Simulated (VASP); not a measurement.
# Co3BI (P4mm) in VASP: single point with r2SCAN

Aim: the single point of Co3BI with r2SCAN.

Program: VASP 6.6.1. These are calculated values, not measurements. Logs are shortened: lines on timing, memory, paths and dates and some standing lists are left out, and cuts for length are marked.

**1. The cell of the first run**

The structure is tetragonal, space group P4mm (No. 99). The conventional cell has a = 4.041 Å, b = 4.041 Å, c = 5.122 Å, α = 90.00°, β = 90.00°, γ = 90.00°. Within 3.0 Å of Co (site symmetry 4mm) lie 2 B at 2.25 to 2.87 Å and 4 Co at 2.88 Å and 4 I at 2.92 Å. Within 2.9 Å of Co (site symmetry 2mm) lie 2 B at 2.18 Å and 6 Co at 2.86 to 2.88 Å. B (site symmetry 4mm) has 6 Co at 2.18 to 2.87 Å within 2.9 Å. I (site symmetry 4mm) has 12 Co at 2.92 to 3.35 Å and 4 B at 3.29 Å within 3.8 Å.

**2. Single point, r2SCAN**

Input file POSCAR:

```
Co3BI
1.0
    4.0409960000      0.0000000000      0.0000000000
    0.0000000000      4.0409960000      0.0000000000
    0.0000000000      0.0000000000      5.1219440000
Co B I
3 1 1
Direct
    0.5000000000      0.5000000000      0.1201000000
    0.0000000000      0.5000000000      0.5209000000
    0.5000000000      0.0000000000      0.5209000000
    0.5000000000      0.5000000000      0.6800000000
    0.0000000000      0.0000000000      0.0000000000
```

Input file INCAR.step1:

```
  PREC = Accurate
  ENCUT = 520
  ISMEAR = -1
  SIGMA = 0.0602
  LREAL = F
  LASPH = T
  NELM = 100
  NBANDS = 26
  GGA = PE
  ALGO = Normal
  EDIFF = 1E-4
  LWAVE = T
  LCHARG = F
```

Input file INCAR.step2:

```
  PREC = Accurate
  ENCUT = 520
  EDIFF = 1E-6
  ISMEAR = -1
  SIGMA = 0.0602
  LREAL = F
  LASPH = T
  NELM = 100
  ALGO = Normal
  ISIF = 2
  LWAVE = F
  LCHARG = T
  METAGGA = R2SCAN
  LMIXTAU = T
  LELF = T
  LVHAR = T
  NBANDS = 26
  ISTART = 1
```

Input file KPOINTS:

```
Automatic mesh
0
Gamma
  8 8 7
```

Potentials or basis: VASP PAW PBE potentials, release 64 (Co, B, I).

On the command line:

```bash
> cat potpaw_PBE.64/Co/POTCAR potpaw_PBE.64/B/POTCAR potpaw_PBE.64/I/POTCAR > POTCAR
> cp INCAR.step1 INCAR
> mpirun -np 1 vasp_std > vasp.out
> cp INCAR.step2 INCAR
> mpirun -np 1 vasp_std > vasp.out
```

OUTCAR:

```text
PREC = Accurate
   ENCUT = 520
   EDIFF = 1E-6
   ISMEAR = -1
   LREAL = F
   LASPH = T
   NELM = 100
   ISIF = 2
   METAGGA = R2SCAN
   ISTART = 1

 ion  position               nearest neighbor table
   1  0.500  0.500  0.120-   4 2.25   3 2.88   2 2.88   3 2.88   2 2.88   5 2.92   5 2.92   5 2.92
                             5 2.92
   2  0.000  0.500  0.521-   4 2.18   4 2.18   3 2.86   3 2.86   3 2.86   3 2.86   1 2.88   1 2.88
                             5 3.18   5 3.18   5 3.35   5 3.35
   3  0.500  0.000  0.521-   4 2.18   4 2.18   2 2.86   2 2.86   2 2.86   2 2.86   1 2.88   1 2.88
                             5 3.18   5 3.18   5 3.35   5 3.35
   4  0.500  0.500  0.680-   2 2.18   3 2.18   3 2.18   2 2.18   1 2.25
   5  0.000  0.000  0.000-   1 2.92   1 2.92   1 2.92   1 2.92   2 3.18   3 3.18   3 3.18   2 3.18
                             3 3.35   2 3.35   3 3.35   2 3.35

  LATTYP: Found a simple tetragonal cell.
 ALAT       =     4.0409960000
 C/A-ratio  =     1.2674954392

  Lattice vectors:

 A1 = (   4.0409960000,   0.0000000000,   0.0000000000)
 A2 = (   0.0000000000,   4.0409960000,   0.0000000000)
 A3 = (   0.0000000000,   0.0000000000,   5.1219440000)

Analysis of symmetry for initial positions (statically):
=====================================================================
 Subroutine PRICEL returns:
 Original cell was already a primitive cell.

 Routine SETGRP: Setting up the symmetry group for a
 simple tetragonal supercell.

 Subroutine GETGRP returns: Found  8 space group operations
 (whereof  8 operations were pure point group operations)
 out of a pool of 16 trial point group operations.

The static configuration has the point symmetry C_4v.

Analysis of symmetry for dynamics (positions and initial velocities):
=====================================================================
 Subroutine PRICEL returns:
 Original cell was already a primitive cell.

 Routine SETGRP: Setting up the symmetry group for a
 simple tetragonal supercell.

 Subroutine GETGRP returns: Found  8 space group operations
 (whereof  8 operations were pure point group operations)
 out of a pool of 16 trial point group operations.

The dynamic configuration has the point symmetry C_4v.

 Subroutine INISYM returns: Found  8 space group operations
 (whereof  8 operations are pure point group operations),
 and found     1 'primitive' translations

[... 92 lines left out ...]
   ISTART =      1    job   : 0-new  1-cont  2-samecut
   ICHARG =      0    charge: 1-file 2-atom 10-const
   ISPIN  =      1    spin polarized calculation?
   LNONCOLLINEAR =      F non collinear calculations
   LSORBIT =      F    spin-orbit coupling
   LASPH  =      T    aspherical Exc in radial PAW
   ENCUT  =  520.0 eV  38.22 Ry    6.18 a.u.   7.51  7.51  9.52*2*pi/ulx,y,z
   NELM   =    100;   NELMIN=  2; NELMDL=  0     # of ELM steps
   EDIFF  = 0.1E-05   stopping-criterion for ELM
   LREAL  =      F    real-space projection
   EDIFFG = 0.1E-04   stopping-criterion for IOM
   NSW    =      0    number of steps for IOM
   IBRION =     -1    ionic relax: 0-MD 1-quasi-New 2-CG
   NFREE  =      0    steps in history (QN), initial steepest desc. (CG)
   ISIF   =      2    stress and relaxation
   ISYM   =      2    0-nonsym 1-usesym 2-fastsym
   POTIM  = 0.5000    time-step for ionic-motion
   TEBEG  =    0.0;   TEEND  =   0.0 temperature during run
   PSTRESS=    0.0 pullay stress
   NELECT =      37.0000    total number of electrons
   NUPDOWN=      -1.0000    fix difference up-down
   EMIN   =  10.00;   EMAX   =-10.00  energy-range for DOS
   EFERMI =   0.00;   METHOD = LEGACY
   ISMEAR =    -1;   SIGMA  =   0.06  broadening in eV -4-tet -1-fermi 0-gaus
   EFERMI_NEDOS =   21; number of points for ismear=-14 and -15
   IALGO  =     38    algorithm
   IMIX   =      4    mixing-type and parameters
     AMIX     =   0.40;   BMIX     =  1.00
     AMIX_MAG =   1.60;   BMIX_MAG =  1.00
  volume/ion in A,a.u.               =      16.73       112.89
  Fermi-wavevector in a.u.,A,eV,Ry     =   1.247397  2.357239 21.170670  1.556000
  Thomas-Fermi vector in A             =   2.381531
   LORBIT       =      0    0 simple, 1 ext, 2 COOP (PROOUT), +10 PAW based schemes
   METAGGA = R2SCAN    functional components
   LHFCALC =     F    Hartree Fock is set to
   AEXX    =    0.0000 exact exchange contribution
   IVDW    =     0    specifies the selected vdW correction
   LEPSILON=     F    determine dielectric tensor
   LRPA    =     F    only Hartree local field effects (RPA)
 non-spin polarized calculation
  energy-cutoff  :      520.00
  volume of cell :       83.64
 maximum number of plane-waves:      2275
   NGX = 15   NGY = 15   NGZ = 19

 number of electron      36.9999989 magnetization

 Free energy of the ion-electron system (eV)
  ---------------------------------------------------
  ext. energy  EPLUGINS =         0.00000000
  ---------------------------------------------------
  free energy    TOTEN  =       -64.94441151 eV

  energy without entropy =      -64.80428959  energy(sigma->0) =      -64.87435055

 E-fermi :   6.5717     XC(G=0): -11.5577

 val. band max:        6.5678282521   @ k =   0.3750   0.1250   0.0000
 cond. band min:       6.5832504407   @ k =   0.3750   0.0000   0.1429
 fundamental gap:      0.0154221886
 Fermi energy:         6.5716897789

 k-point     1 :       0.0000    0.0000    0.0000
  band No.  band energies     occupation
      1      -8.4324      2.00000
      2      -1.3219      2.00000
      3       1.5218      2.00000
      4       2.6777      2.00000
      5       2.6777      2.00000
      6       4.3118      2.00000
[... 685 lines left out ...]
     25      11.0497      0.00000
     26      11.7521      0.00000

 [... further k-points ...]
[... 5 lines left out ...]
  --------------------------------------------------------------------------------------
  -------------------------------------------------------------------------------------
  Total      -12.0460383    -12.0460383    -12.4708983      0.0000000      0.0000000      0.0000000
  in kB     -230.7507676   -230.7507676   -238.8892746      0.0000000      0.0000000      0.0000000
  external PRESSURE =    -233.4636033 kB  Pullay stress =       0.0000000 kB

 VOLUME and BASIS-vectors are now :
 -----------------------------------------------------------------------------
  energy-cutoff  :      520.00
  volume of cell :       83.64
      direct lattice vectors                 reciprocal lattice vectors
     4.040996000  0.000000000  0.000000000     0.247463744  0.000000000  0.000000000
     0.000000000  4.040996000  0.000000000     0.000000000  0.247463744  0.000000000
     0.000000000  0.000000000  5.121944000     0.000000000  0.000000000  0.195238370

 POSITION                                       TOTAL-FORCE (eV/Angst)
 -----------------------------------------------------------------------------------
      2.02050      2.02050      0.61515        -0.000000     -0.000000     -0.162404
      0.00000      2.02050      2.66802        -0.000000     -0.000000      0.371191
      2.02050      0.00000      2.66802         0.000000      0.000000      0.371191
      2.02050      2.02050      3.48292        -0.000000     -0.000000     -1.345900
      0.00000      0.00000      0.00000        -0.000000      0.000000      0.765923
 -----------------------------------------------------------------------------------
    total drift:                                0.000000     -0.000000      0.003050

  FREE ENERGIE OF THE ION-ELECTRON SYSTEM (eV)
  ---------------------------------------------------
  free  energy   TOTEN  =       -64.9444115126 eV

  energy  without entropy=      -64.8042895949  energy(sigma->0) =      -64.87435055
```

Run time: 8.7 min. Hardware: 1 thread of AMD EPYC 7R43 (Zen 3), shared host; peak memory 0.25 GiB.

Results:

* Free energy: -64.9444 eV
* Pressure: -23.3 GPa
* Largest force: 1.346 eV/Å
* Band gap on the k mesh: zero (an odd number of electrons rules out a gap without spin polarisation)

Forces on the atoms (eV/Å):
```
Co   0.000  0.000 -0.162
Co   0.000  0.000  0.371
Co   0.000  0.000  0.371
B    0.000  0.000 -1.346
I    0.000  0.000  0.766
```

Levels at points of the mesh, in eV from the Fermi level:
```csv
k point,band 17,band 18,band 19,band 20,band 21,band 22
"(0.00, 0.00, 0.00)",-0.38,-0.30,0.05,0.46,0.52,1.87
"(0.50, 0.00, 0.00)",-0.35,-0.21,0.05,0.33,0.62,1.46
"(0.50, 0.50, 0.00)",-0.21,-0.09,0.11,0.11,0.26,1.57
```

Caveat: the cell stands under tension; the PAW data sets were made with another functional, which shifts forces and pressure a little; spin-orbit coupling is left out, which moves the levels of the heavy elements; an odd number of electrons without spin polarisation forces a metal; a magnetic or distorted state may lie lower; the run has no spin polarisation. Spin polarisation is off, so any magnetic state and its effect on volume and gap are missing.
